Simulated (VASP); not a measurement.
Wanted: the native input for a VASP 6.6.1 run.

| Quantity | Value |
| --- | --- |
| Task | single point |
| Functional | PBEsol |
| Potentials or basis | VASP PAW PBE potentials, release 64 (Rb_sv) |
| Cutoff | 500 eV |
| k mesh | 7 × 7 × 7 |
| Occupations | fermi-dirac, width 0.05 eV |
| Spin | no spin polarisation |
| Dipole correction | no |
| Further INCAR settings | ALGO = Normal; EDIFF = 1e-06; NBANDS = 16 |

The structure of Rb lies in POSCAR:

```
Rb
1.0
    0.0000000000      5.0555585947      5.0555585947
    5.0555585947      0.0000000000      5.0555585947
    5.0555585947      5.0555585947      0.0000000000
Rb
2
Direct
    0.0000000000      0.0000000000      0.0000000000
    0.2500000000      0.2500000000      0.2500000000
```

This isn't the form of Rb at room conditions, which is bcc.

These files were run (other wordings do the same):

INCAR

```
  ALGO = Normal
  EDIFF = 1E-6
  ENCUT = 500
  GGA = PS
  GGA_COMPAT = F
  ISIF = 2
  ISMEAR = -1
  LASPH = T
  LCHARG = F
  LREAL = F
  LWAVE = F
  NBANDS = 16
  NELM = 120
  PREC = Accurate
  SIGMA = 0.05
```

KPOINTS

```
k-points
0
Gamma
  7 7 7
```

Potentials or basis: VASP PAW PBE potentials, release 64 (Rb_sv).

Command:

```bash
$ cat potpaw_PBE.64/Rb_sv/POTCAR > POTCAR
$ mpirun -np 1 vasp_std > vasp.out
```

It gave:

* Pressure: 0.0 GPa
* Band gap on the k mesh: zero (filled and empty bands touch)

Caveat: the PAW data sets were made with another functional, which shifts forces and pressure a little.

Wall time 2 min on 1 thread of Intel(R) Xeon(R) Processor (Emerald Rapids), on a shared host, peak memory 0.41 GiB.
